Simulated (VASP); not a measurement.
# MgO2 (R-3m) in VASP: a series of runs, part 2 of 2

VASP 6.6.1. Earlier steps stand in the parts before.

### 3 Single point, r2SCAN (strain +0.000 along x and y, +0.025 along z)

POSCAR reads:

```
MgO2
1.0
    1.6047610160      0.9265092046      3.5813283468
   -1.6047610160      0.9265092046      3.5813283468
    0.0000000000     -1.8530184092      3.5813283468
Mg O
1 2
Direct
    0.0000000000      0.0000000000      0.0000000000
    0.4287860000      0.4287860000      0.4287860000
    0.5712140000      0.5712140000      0.5712140000
```

INCAR.step1 reads:

```
PREC = Accurate
ENCUT = 920
ISMEAR = 0
SIGMA = 0.05
LREAL = F
LASPH = T
NELM = 120
NBANDS = 18
GGA = PE
ALGO = Normal
EDIFF = 1E-5
LWAVE = T
LCHARG = F
GGA_COMPAT = F
```

INCAR.step2 reads:

```
PREC = Accurate
ENCUT = 920
EDIFF = 1E-6
ISMEAR = 0
SIGMA = 0.05
LREAL = F
LASPH = T
NELM = 120
ALGO = Normal
ISIF = 2
LWAVE = F
LCHARG = F
METAGGA = R2SCAN
LMIXTAU = T
NBANDS = 18
ISTART = 1
GGA_COMPAT = F
```

KPOINTS reads:

```
Automatic mesh
0
Gamma
  12 12 12
```

Potentials or basis: VASP PAW PBE potentials, release 64 (Mg_sv, O).

Started as:

```bash
$ cat potpaw_PBE.64/Mg_sv/POTCAR potpaw_PBE.64/O/POTCAR > POTCAR
$ cp INCAR.step1 INCAR
$ mpirun -np 1 vasp_std > vasp.out
$ cp INCAR.step2 INCAR
$ mpirun -np 1 vasp_std > vasp.out
```

OUTCAR:

```text
PREC = Accurate
   ENCUT = 920
   EDIFF = 1E-6
   ISMEAR = 0
   LREAL = F
   LASPH = T
   NELM = 120
   ISIF = 2
   METAGGA = R2SCAN
   ISTART = 1

 ion  position               nearest neighbor table
   1  0.000  0.000  0.000-   3 2.12   3 2.12   2 2.12   2 2.12   3 2.12   2 2.12
   2  0.429  0.429  0.429-   3 1.53   1 2.12   1 2.12   1 2.12
   3  0.571  0.571  0.571-   2 1.53   1 2.12   1 2.12   1 2.12

  LATTYP: Found a trigonal (rhomboedric) cell.
 ALAT       =     4.0323181859
 COS(alpha) =     0.6832321201

  Lattice vectors:

 A1 = (   1.6047610160,   0.9265092046,   3.5813283468)
 A2 = (  -1.6047610160,   0.9265092046,   3.5813283468)
 A3 = (   0.0000000000,  -1.8530184092,   3.5813283468)

Analysis of symmetry for initial positions (statically):
=====================================================================
 Subroutine PRICEL returns:
 Original cell was already a primitive cell.

 Routine SETGRP: Setting up the symmetry group for a
 trigonal (rhombohedral) supercell.

 Subroutine GETGRP returns: Found 12 space group operations
 (whereof 12 operations were pure point group operations)
 out of a pool of 12 trial point group operations.

The static configuration has the point symmetry D_3d.

Analysis of symmetry for dynamics (positions and initial velocities):
=====================================================================
 Subroutine PRICEL returns:
 Original cell was already a primitive cell.

 Routine SETGRP: Setting up the symmetry group for a
 trigonal (rhombohedral) supercell.

 Subroutine GETGRP returns: Found 12 space group operations
 (whereof 12 operations were pure point group operations)
 out of a pool of 12 trial point group operations.

The dynamic configuration has the point symmetry D_3d.

 Subroutine INISYM returns: Found 12 space group operations
 (whereof 12 operations are pure point group operations),
 and found     1 'primitive' translations

----------------------------------------------------------------------------------------

                                     Primitive cell

  volume of cell :      31.9489

  direct lattice vectors                    reciprocal lattice vectors
     1.604761016  0.926509205  3.581328347     0.311572873  0.179886682  0.093075334
    -1.604761016  0.926509205  3.581328347    -0.311572873  0.179886682  0.093075334
     0.000000000 -1.853018409  3.581328347     0.000000000 -0.359773364  0.093075334

  length of vectors
     4.032318186  4.032318186  4.032318186     0.371617937  0.371617937  0.371617937

  position of ions in fractional coordinates (direct lattice)
     0.000000000  0.000000000  0.000000000
     0.428786000  0.428786000  0.428786000
     0.571214000  0.571214000  0.571214000

  ion indices of the primitive-cell ions
   primitive index   ion index
                 1           1
                 2           2
                 3           3

----------------------------------------------------------------------------------------

 KPOINTS: Automatic mesh

Automatic generation of k-mesh.
 Grid dimensions read from file:
 generate k-points for:   12   12   12

 Generating k-lattice:

  Cartesian coordinates                     Fractional coordinates (reciprocal lattice)
     0.025964406  0.014990557  0.007756278     0.083333333  0.000000000  0.000000000
    -0.025964406  0.014990557  0.007756278     0.000000000  0.083333333  0.000000000
     0.000000000 -0.029981114  0.007756278     0.000000000  0.000000000  0.083333333

  Length of vectors
     0.030968161  0.030968161  0.030968161

  Shift w.r.t. Gamma in fractional coordinates (k-lattice)
     0.000000000  0.000000000  0.000000000

 Subroutine IBZKPT returns following result:
 ===========================================

 Found    189 irreducible k-points:

 Following reciprocal coordinates:
            Coordinates               Weight
  0.000000  0.000000  0.000000      1.000000
  0.083333  0.000000  0.000000      6.000000
  0.166667  0.000000 -0.000000      6.000000
  0.250000  0.000000  0.000000      6.000000
  0.333333  0.000000  0.000000      6.000000
  0.416667 -0.000000  0.000000      6.000000
[... 16 lines left out ...]
  0.500000  0.166667  0.000000     12.000000
 -0.416667  0.166667 -0.000000     12.000000
 [... further k-points ...]
   k-points           NKPTS =    189   k-points in BZ     NKDIM =    189   number of bands    NBANDS=     18
   number of dos      NEDOS =    301   number of ions     NIONS =      3
   total plane-waves  NPLWV =  64000
   dimension x,y,z NGX =    40 NGY =   40 NGZ =   40
   dimension x,y,z NGXF=    80 NGYF=   80 NGZF=   80
   ions per type =               1   2
   NGX,Y,Z   is equivalent  to a cutoff of  16.49, 16.49, 16.49 a.u.
   NGXF,Y,Z  is equivalent  to a cutoff of  32.98, 32.98, 32.98 a.u.
 SYSTEM =  unknown system
   PREC   = accura    normal or accurate (medium, high low for compatibility)
   ISTART =      1    job   : 0-new  1-cont  2-samecut
   ICHARG =      0    charge: 1-file 2-atom 10-const
   ISPIN  =      1    spin polarized calculation?
   LNONCOLLINEAR =      F non collinear calculations
   LSORBIT =      F    spin-orbit coupling
   LASPH  =      T    aspherical Exc in radial PAW
   ENCUT  =  920.0 eV  67.62 Ry    8.22 a.u.   9.97  9.97  9.97*2*pi/ulx,y,z
   NELM   =    120;   NELMIN=  2; NELMDL=  0     # of ELM steps
   EDIFF  = 0.1E-05   stopping-criterion for ELM
   LREAL  =      F    real-space projection
   EDIFFG = 0.1E-04   stopping-criterion for IOM
   NSW    =      0    number of steps for IOM
   IBRION =     -1    ionic relax: 0-MD 1-quasi-New 2-CG
   NFREE  =      0    steps in history (QN), initial steepest desc. (CG)
   ISIF   =      2    stress and relaxation
   ISYM   =      2    0-nonsym 1-usesym 2-fastsym
   POTIM  = 0.5000    time-step for ionic-motion
   TEBEG  =    0.0;   TEEND  =   0.0 temperature during run
   PSTRESS=    0.0 pullay stress
   NELECT =      22.0000    total number of electrons
   NUPDOWN=      -1.0000    fix difference up-down
   EMIN   =  10.00;   EMAX   =-10.00  energy-range for DOS
   EFERMI =   0.00;   METHOD = LEGACY
   ISMEAR =     0;   SIGMA  =   0.05  broadening in eV -4-tet -1-fermi 0-gaus
   EFERMI_NEDOS =   21; number of points for ismear=-14 and -15
   IALGO  =     38    algorithm
   IMIX   =      4    mixing-type and parameters
     AMIX     =   0.40;   BMIX     =  1.00
     AMIX_MAG =   1.60;   BMIX_MAG =  1.00
  volume/ion in A,a.u.               =      10.65        71.87
  Fermi-wavevector in a.u.,A,eV,Ry     =   1.445652  2.731887 28.434965  2.089911
  Thomas-Fermi vector in A             =   2.563810
   LORBIT       =      0    0 simple, 1 ext, 2 COOP (PROOUT), +10 PAW based schemes
   METAGGA = R2SCAN    functional components
   LHFCALC =     F    Hartree Fock is set to
   AEXX    =    0.0000 exact exchange contribution
   IVDW    =     0    specifies the selected vdW correction
   LEPSILON=     F    determine dielectric tensor
   LRPA    =     F    only Hartree local field effects (RPA)
 non-spin polarized calculation
 Gauss-broadening in eV      SIGMA  =   0.05
  energy-cutoff  :      920.00
  volume of cell :       31.95
 maximum number of plane-waves:      2040
   NGX = 19   NGY = 19   NGZ = 19

 number of electron      22.0000000 magnetization

 Free energy of the ion-electron system (eV)
  ---------------------------------------------------
  ext. energy  EPLUGINS =         0.00000000
  ---------------------------------------------------
  free energy    TOTEN  =       -21.50852247 eV

  energy without entropy =      -21.50852247  energy(sigma->0) =      -21.50852247

 E-fermi :   2.1765     XC(G=0): -10.8993

 val. band max:        1.7286054190   @ k =   0.5000   0.5000   0.5000
 cond. band min:       4.1550040729   @ k =   0.5000   0.5000   0.5000
 fundamental gap:      2.4263986539
 Fermi energy:         2.1764906590

 k-point     1 :       0.0000    0.0000    0.0000
  band No.  band energies     occupation
      1     -74.4132      2.00000
      2     -39.5347      2.00000
      3     -39.5182      2.00000
      4     -39.5182      2.00000
      5     -19.9999      2.00000
      6     -13.7967      2.00000
[... 10 lines left out ...]
     17      17.8012      0.00000
     18      19.5850      0.00000
[... 466 lines left out ...]
      2     -39.5472      2.00000
      3     -39.5299      2.00000
      4     -39.5295      2.00000
      5     -19.4532      2.00000
      6     -14.0780      2.00000
[... 10 lines left out ...]
     17      17.1572      0.00000
     18      20.2160      0.00000

 [... further k-points ...]

------------------------ aborting loop because EDIFF is reached ----------------------------------------

  FORCE on cell =-STRESS in cart. coord.  units (eV):
  Direction    XX          YY          ZZ          XY          YZ          ZX
  --------------------------------------------------------------------------------------
  -------------------------------------------------------------------------------------
  Total       -0.9754635     -0.9754635     -3.3149540      0.0000000      0.0000000      0.0000000
  in kB      -48.9177080    -48.9177080   -166.2388760      0.0000000      0.0000000      0.0000000
  external PRESSURE =     -88.0247640 kB  Pullay stress =       0.0000000 kB

 VOLUME and BASIS-vectors are now :
 -----------------------------------------------------------------------------
  energy-cutoff  :      920.00
  volume of cell :       31.95
      direct lattice vectors                 reciprocal lattice vectors
     1.604761016  0.926509205  3.581328347     0.311572873  0.179886682  0.093075334
    -1.604761016  0.926509205  3.581328347    -0.311572873  0.179886682  0.093075334
     0.000000000 -1.853018409  3.581328347     0.000000000 -0.359773364  0.093075334

 POSITION                                       TOTAL-FORCE (eV/Angst)
 -----------------------------------------------------------------------------------
      0.00000      0.00000      0.00000         0.000000     -0.000000      0.000000
      0.00000      0.00000      4.60687         0.000000     -0.000000      0.628844
      0.00000      0.00000      6.13711         0.000000      0.000000     -0.628844
 -----------------------------------------------------------------------------------
    total drift:                                0.000000     -0.000000      0.000000

  FREE ENERGIE OF THE ION-ELECTRON SYSTEM (eV)
  ---------------------------------------------------
  free  energy   TOTEN  =       -21.5085224655 eV

  energy  without entropy=      -21.5085224655  energy(sigma->0) =      -21.50852247
```

It took 14 min on 1 thread of Intel Xeon Platinum 8259CL at 2.50GHz (Skylake/Cascade Lake), shared host; peak memory 0.41 GiB.

What came out:

```yaml
Free_energy: -21.5085 eV
Pressure: -8.8 GPa
Largest_force: 0.629 eV/Å
Band_gap_on_the_k_mesh: 2.43 eV
```

Forces in eV/Å, atoms in the order of the input:
```
Mg   0.000  0.000  0.000
O    0.000  0.000  0.629
O    0.000  0.000 -0.629
```

Stress tensor (GPa, compression positive):
```
 -4.89   0.00   0.00
  0.00  -4.89   0.00
  0.00   0.00 -16.62
```

Levels at points of the mesh, in eV from the valence-band top:
```csv
k point,band 7,band 8,band 9,band 10,band 11,band 12,band 13,band 14,band 15,band 16
"(0.00, 0.00, 0.00)",-7.22,-3.08,-3.08,-0.75,-0.75,5.16,5.48,12.82,14.82,16.07
"(0.50, 0.00, 0.00)",-6.25,-5.75,-3.43,-1.19,-1.16,4.43,9.59,11.36,13.59,15.00
"(0.50, 0.50, 0.00)",-5.65,-5.12,-4.06,-2.09,-0.16,3.71,8.95,12.08,13.29,13.64
"(0.50, 0.50, 0.50)",-4.64,-3.58,-3.58,0.00,0.00,2.43,6.03,10.21,15.50,15.50
```

Caveat: the cell differs from its parent crystal (strain +0.000 along x and y, +0.025 along z); the stress differs along the axes, from -17 to -5 GPa; the PAW data sets were made with another functional, which shifts forces and pressure a little. A k mesh can miss the band edges.
